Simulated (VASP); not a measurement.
# InTe4 (P-6m2) in VASP: single point with PBE

Aim: the single point of InTe4 with PBE.

All numbers are computed with VASP 6.6.1; they aren't measurements. Logs are shortened: lines on timing, memory, paths and dates and some standing lists are left out, and cuts for length are marked.

## (1) The cell of the first run

Symmetry: P-6m2, No. 187, hexagonal system. Conventional cell: a = 5.300 Å, b = 5.300 Å, c = 8.732 Å, α = 90.00°, β = 90.00°, γ = 120.00°. In (site symmetry -6m2) has 3 Te at 3.06 Å within 4.0 Å. Te (site symmetry -6m2) has 2 Te at 2.93 Å and 3 In at 3.06 Å within 3.9 Å. Within 3.8 Å of Te (site symmetry 3m) lie 5 Te at 2.87 to 3.38 Å. Te (site symmetry -6m2) has 6 Te at 3.38 Å within 4.4 Å.

The cell was generated, and may not be a known phase.

## (2) Single point, PBE

INCAR

```
PREC = Accurate
ENCUT = 500
EDIFF = 1E-6
ISMEAR = 0
SIGMA = 0.2
LREAL = False
LASPH = True
NELM = 120
ALGO = Normal
ISIF = 2
LWAVE = False
LCHARG = False
GGA = PE
NBANDS = 26
GGA_COMPAT = False
```

KPOINTS

```
regular mesh
0
Gamma
  4 4 2
```

POSCAR

```
InTe4
1.0
    5.3000363163     -0.0000000030      0.0000000000
   -2.6500181556      4.5899660924      0.0000000000
    0.0000000000      0.0000000000      8.7318825986
In Te
1 4
Direct
    0.0000000000      0.0000000000      0.5000000000
    0.3333333333      0.6666666667      0.5000000000
    0.3333333333      0.6666666667      0.1645014557
    0.3333333333      0.6666666667      0.8354985443
    0.6666666667      0.3333333333      0.0000000000
```

Potentials or basis: VASP PAW PBE potentials, release 64 (In_d, Te).

Run with:

```
$ cat potpaw_PBE.64/In_d/POTCAR potpaw_PBE.64/Te/POTCAR > POTCAR
$ mpirun -np 1 vasp_std > vasp.out
```

OUTCAR:

```text
PREC = Accurate
   ENCUT = 500
   EDIFF = 1E-6
   ISMEAR = 0
   LREAL = False
   LASPH = True
   NELM = 120
   ISIF = 2
   GGA = PE

 ion  position               nearest neighbor table
   1  0.000  0.000  0.500-   2 3.06   2 3.06   2 3.06
   2  0.333  0.667  0.500-   3 2.93   4 2.93   1 3.06   1 3.06   1 3.06
   3  0.333  0.667  0.165-   4 2.87   2 2.93   5 3.38   5 3.38   5 3.38
   4  0.333  0.667  0.835-   3 2.87   2 2.93   5 3.38   5 3.38   5 3.38
   5  0.667  0.333  0.000-   3 3.38   4 3.38   3 3.38   4 3.38   3 3.38   4 3.38

  LATTYP: Found a hexagonal cell.
 ALAT       =     5.3000363163
 C/A-ratio  =     1.6475137296

  Lattice vectors:

 A1 = (   5.3000363163,  -0.0000000030,   0.0000000000)
 A2 = (  -2.6500181556,   4.5899660924,   0.0000000000)
 A3 = (   0.0000000000,   0.0000000000,   8.7318825986)

Analysis of symmetry for initial positions (statically):
=====================================================================
 Subroutine PRICEL returns:
 Original cell was already a primitive cell.

 Routine SETGRP: Setting up the symmetry group for a
 hexagonal supercell.

 Subroutine GETGRP returns: Found 12 space group operations
 (whereof 12 operations were pure point group operations)
 out of a pool of 24 trial point group operations.

The static configuration has the point symmetry D_3h.

Analysis of symmetry for dynamics (positions and initial velocities):
=====================================================================
 Subroutine PRICEL returns:
 Original cell was already a primitive cell.

 Routine SETGRP: Setting up the symmetry group for a
 hexagonal supercell.

 Subroutine GETGRP returns: Found 12 space group operations
 (whereof 12 operations were pure point group operations)
 out of a pool of 24 trial point group operations.

The dynamic configuration has the point symmetry D_3h.

 Subroutine INISYM returns: Found 12 space group operations
 (whereof 12 operations are pure point group operations),
 and found     1 'primitive' translations

----------------------------------------------------------------------------------------

                                     Primitive cell

  volume of cell :     212.4204

  direct lattice vectors                    reciprocal lattice vectors
     5.300036316 -0.000000003  0.000000000     0.188677952  0.108933267  0.000000000
    -2.650018156  4.589966092  0.000000000     0.000000000  0.217866533  0.000000000
     0.000000000  0.000000000  8.731882599     0.000000000  0.000000000  0.114522841

  length of vectors
     5.300036316  5.300036316  8.731882599     0.217866533  0.217866533  0.114522841

  position of ions in fractional coordinates (direct lattice)
     0.000000000  0.000000000  0.500000000
     0.333333333  0.666666667  0.500000000
     0.333333333  0.666666667  0.164501456
     0.333333333  0.666666667  0.835498544
     0.666666667  0.333333333  0.000000000

  ion indices of the primitive-cell ions
   primitive index   ion index
                 1           1
                 2           2
                 3           3
                 4           4
                 5           5

----------------------------------------------------------------------------------------

 KPOINTS: regular mesh

Automatic generation of k-mesh.
 Grid dimensions read from file:
 generate k-points for:    4    4    2

 Generating k-lattice:

  Cartesian coordinates                     Fractional coordinates (reciprocal lattice)
     0.047169488  0.027233317  0.000000000     0.250000000  0.000000000  0.000000000
     0.000000000  0.054466633  0.000000000     0.000000000  0.250000000  0.000000000
     0.000000000  0.000000000  0.057261420     0.000000000  0.000000000  0.500000000

  Length of vectors
     0.054466633  0.054466633  0.057261420

  Shift w.r.t. Gamma in fractional coordinates (k-lattice)
     0.000000000  0.000000000  0.000000000

 Subroutine IBZKPT returns following result:
 ===========================================

 Found      8 irreducible k-points:

 Following reciprocal coordinates:
            Coordinates               Weight
  0.000000  0.000000  0.000000      1.000000
  0.250000 -0.000000  0.000000      6.000000
  0.500000 -0.000000  0.000000      3.000000
  0.250000  0.250000  0.000000      6.000000
  0.000000  0.000000  0.500000      1.000000
  0.250000 -0.000000  0.500000      6.000000
  0.500000 -0.000000  0.500000      3.000000
  0.250000  0.250000  0.500000      6.000000
   k-points           NKPTS =      8   k-points in BZ     NKDIM =      8   number of bands    NBANDS=     26
   number of dos      NEDOS =    301   number of ions     NIONS =      5
   total plane-waves  NPLWV = 102400
   dimension x,y,z NGX =    40 NGY =   40 NGZ =   64
   dimension x,y,z NGXF=    80 NGYF=   80 NGZF=  128
   ions per type =               1   4
   NGX,Y,Z   is equivalent  to a cutoff of  12.55, 12.55, 12.18 a.u.
   NGXF,Y,Z  is equivalent  to a cutoff of  25.09, 25.09, 24.37 a.u.
 SYSTEM =  unknown system
   PREC   = accura    normal or accurate (medium, high low for compatibility)
   ISTART =      0    job   : 0-new  1-cont  2-samecut
   ICHARG =      2    charge: 1-file 2-atom 10-const
   ISPIN  =      1    spin polarized calculation?
   LNONCOLLINEAR =      F non collinear calculations
   LSORBIT =      F    spin-orbit coupling
   LASPH  =      T    aspherical Exc in radial PAW
   ENCUT  =  500.0 eV  36.75 Ry    6.06 a.u.   9.66  9.66 15.92*2*pi/ulx,y,z
   NELM   =    120;   NELMIN=  2; NELMDL= -5     # of ELM steps
   EDIFF  = 0.1E-05   stopping-criterion for ELM
   LREAL  =      F    real-space projection
   EDIFFG = 0.1E-04   stopping-criterion for IOM
   NSW    =      0    number of steps for IOM
   IBRION =     -1    ionic relax: 0-MD 1-quasi-New 2-CG
   NFREE  =      0    steps in history (QN), initial steepest desc. (CG)
   ISIF   =      2    stress and relaxation
   ISYM   =      2    0-nonsym 1-usesym 2-fastsym
   POTIM  = 0.5000    time-step for ionic-motion
   TEBEG  =    0.0;   TEEND  =   0.0 temperature during run
   PSTRESS=    0.0 pullay stress
   NELECT =      37.0000    total number of electrons
   NUPDOWN=      -1.0000    fix difference up-down
   EMIN   =  10.00;   EMAX   =-10.00  energy-range for DOS
   EFERMI =   0.00;   METHOD = LEGACY
   ISMEAR =     0;   SIGMA  =   0.20  broadening in eV -4-tet -1-fermi 0-gaus
   EFERMI_NEDOS =   21; number of points for ismear=-14 and -15
   IALGO  =     38    algorithm
   IMIX   =      4    mixing-type and parameters
     AMIX     =   0.40;   BMIX     =  1.00
     AMIX_MAG =   1.60;   BMIX_MAG =  1.00
  volume/ion in A,a.u.               =      42.48       286.70
  Fermi-wavevector in a.u.,A,eV,Ry     =   0.914275  1.727729 11.373084  0.835898
  Thomas-Fermi vector in A             =   2.038883
   LORBIT       =      0    0 simple, 1 ext, 2 COOP (PROOUT), +10 PAW based schemes
   GGA     = PE    functional components
   LHFCALC =     F    Hartree Fock is set to
   AEXX    =    0.0000 exact exchange contribution
   IVDW    =     0    specifies the selected vdW correction
   LEPSILON=     F    determine dielectric tensor
   LRPA    =     F    only Hartree local field effects (RPA)
 non-spin polarized calculation
 Gauss-broadening in eV      SIGMA  =   0.20
  energy-cutoff  :      500.00
  volume of cell :      212.42
 maximum number of plane-waves:      5420
 NGX is ok and might be reduce to    40

 number of electron      36.9999985 magnetization

 Free energy of the ion-electron system (eV)
  ---------------------------------------------------
  ext. energy  EPLUGINS =         0.00000000
  ---------------------------------------------------
  free energy    TOTEN  =       -13.54001501 eV

  energy without entropy =      -13.44363139  energy(sigma->0) =      -13.49182320

 E-fermi :   3.7113     XC(G=0):  -7.8753

 val. band max:        3.7110949740   @ k =   0.5000  -0.0000   0.0000
 cond. band min:       3.7592999228   @ k =   0.2500   0.2500   0.5000
 fundamental gap:      0.0482049488
 Fermi energy:         3.7113427384

 k-point     1 :       0.0000    0.0000    0.0000
  band No.  band energies     occupation
      1     -10.8935      2.00000
      2     -10.8279      2.00000
      3     -10.8279      2.00000
      4     -10.8090      2.00000
      5     -10.8090      2.00000
      6      -9.2673      2.00000
[... 18 lines left out ...]
     25       8.1236      0.00000
     26       8.2251      0.00000

 k-point     2 :       0.2500   -0.0000    0.0000
  band No.  band energies     occupation
      1     -10.8847      2.00000
      2     -10.8298      2.00000
      3     -10.8281      2.00000
      4     -10.8219      2.00000
      5     -10.8036      2.00000
      6      -9.1087      2.00000
[... 18 lines left out ...]
     25       8.2657      0.00000
     26       9.0092      0.00000

 k-point     3 :       0.5000   -0.0000    0.0000
  band No.  band energies     occupation
      1     -10.8726      2.00000
      2     -10.8379      2.00000
      3     -10.8317      2.00000
      4     -10.8284      2.00000
      5     -10.7981      2.00000
      6      -8.9193      2.00000
[... 18 lines left out ...]
     25       8.5603      0.00000
     26       8.6973      0.00000

 k-point     4 :       0.2500    0.2500    0.0000
  band No.  band energies     occupation
      1     -10.8701      2.00000
      2     -10.8403      2.00000
      3     -10.8314      2.00000
      4     -10.8287      2.00000
      5     -10.7982      2.00000
      6      -8.9204      2.00000
[... 18 lines left out ...]
     25       8.2915      0.00000
     26       8.6222      0.00000

 k-point     5 :       0.0000    0.0000    0.5000
  band No.  band energies     occupation
      1     -10.8932      2.00000
      2     -10.8279      2.00000
      3     -10.8279      2.00000
      4     -10.8090      2.00000
      5     -10.8090      2.00000
      6      -8.9777      2.00000
[... 18 lines left out ...]
     25       6.0057      0.00000
     26       8.8530      0.00000

 k-point     6 :       0.2500   -0.0000    0.5000
  band No.  band energies     occupation
      1     -10.8844      2.00000
      2     -10.8300      2.00000
      3     -10.8281      2.00000
      4     -10.8215      2.00000
      5     -10.8036      2.00000
      6      -8.7744      2.00000
[... 18 lines left out ...]
     25       6.9964      0.00000
     26       8.0819      0.00000

 k-point     7 :       0.5000   -0.0000    0.5000
  band No.  band energies     occupation
      1     -10.8723      2.00000
      2     -10.8374      2.00000
      3     -10.8320      2.00000
      4     -10.8284      2.00000
      5     -10.7981      2.00000
      6      -8.4925      2.00000
[... 18 lines left out ...]
     25       7.8698      0.00000
     26       8.5728      0.00000

 k-point     8 :       0.2500    0.2500    0.5000
  band No.  band energies     occupation
      1     -10.8698      2.00000
      2     -10.8398      2.00000
      3     -10.8316      2.00000
      4     -10.8287      2.00000
      5     -10.7983      2.00000
      6      -8.4946      2.00000
[... 18 lines left out ...]
     25       7.4184      0.00000
     26       8.7116      0.00000

------------------------ aborting loop because EDIFF is reached ----------------------------------------

  FORCE on cell =-STRESS in cart. coord.  units (eV):
  Direction    XX          YY          ZZ          XY          YZ          ZX
  --------------------------------------------------------------------------------------
  -------------------------------------------------------------------------------------
  Total        0.9449767      0.9449767      0.3594607     -0.0000000     -0.0000000      0.0000000
  in kB        7.1274716      7.1274716      2.7112264     -0.0000000     -0.0000000      0.0000000
  external PRESSURE =       5.6553899 kB  Pullay stress =       0.0000000 kB

 VOLUME and BASIS-vectors are now :
 -----------------------------------------------------------------------------
  energy-cutoff  :      500.00
  volume of cell :      212.42
      direct lattice vectors                 reciprocal lattice vectors
     5.300036316 -0.000000003  0.000000000     0.188677952  0.108933267  0.000000000
    -2.650018156  4.589966092  0.000000000     0.000000000  0.217866533  0.000000000
     0.000000000  0.000000000  8.731882599     0.000000000  0.000000000  0.114522841

 POSITION                                       TOTAL-FORCE (eV/Angst)
 -----------------------------------------------------------------------------------
      0.00000      0.00000      4.36594        -0.000000     -0.000000      0.000000
      0.00000      3.05998      4.36594        -0.000000      0.000000      0.000000
      0.00000      3.05998      1.43641         0.000000     -0.000000      0.060423
      0.00000      3.05998      7.29548         0.000000     -0.000000     -0.060423
      2.65002      1.52999      0.00000         0.000000     -0.000000      0.000000
 -----------------------------------------------------------------------------------
    total drift:                                0.000000     -0.000000      0.000000

  FREE ENERGIE OF THE ION-ELECTRON SYSTEM (eV)
  ---------------------------------------------------
  free  energy   TOTEN  =       -13.5400150096 eV

  energy  without entropy=      -13.4436313934  energy(sigma->0) =      -13.49182320
```

It took 70 s on 1 thread of Intel Xeon 8481C, shared host; peak memory 0.31 GiB.

Results:

* Free energy: -13.5400 eV
* Pressure: 0.6 GPa
* Largest force: 0.060 eV/Å
* Band gap on the k mesh: zero (an odd number of electrons rules out a gap without spin polarisation)

Forces on the atoms (eV/Å):
```
In   0.000  0.000  0.000
Te   0.000  0.000  0.000
Te   0.000  0.000  0.060
Te   0.000  0.000 -0.060
Te   0.000  0.000  0.000
```

Levels at points of the mesh, in eV from the Fermi level:
```tsv
k point	band 17	band 18	band 19	band 20	band 21	band 22
(0.00, 0.00, 0.00)	-1.24	-1.09	-1.09	-0.19	-0.19	2.20
(0.50, 0.00, 0.00)	-1.31	-0.83	0.00	0.30	1.07	2.48
(0.00, 0.00, 0.50)	-0.53	-0.53	-0.40	-0.40	0.69	1.26
(0.50, 0.00, 0.50)	-0.65	-0.24	0.57	0.77	0.96	1.24
```

Caveat: spin-orbit coupling is left out, which moves the levels of the heavy elements; an odd number of electrons without spin polarisation forces a metal; a magnetic or distorted state may lie lower.

The gap in the log of VASP goes by the Fermi energy; the results here count the filled bands.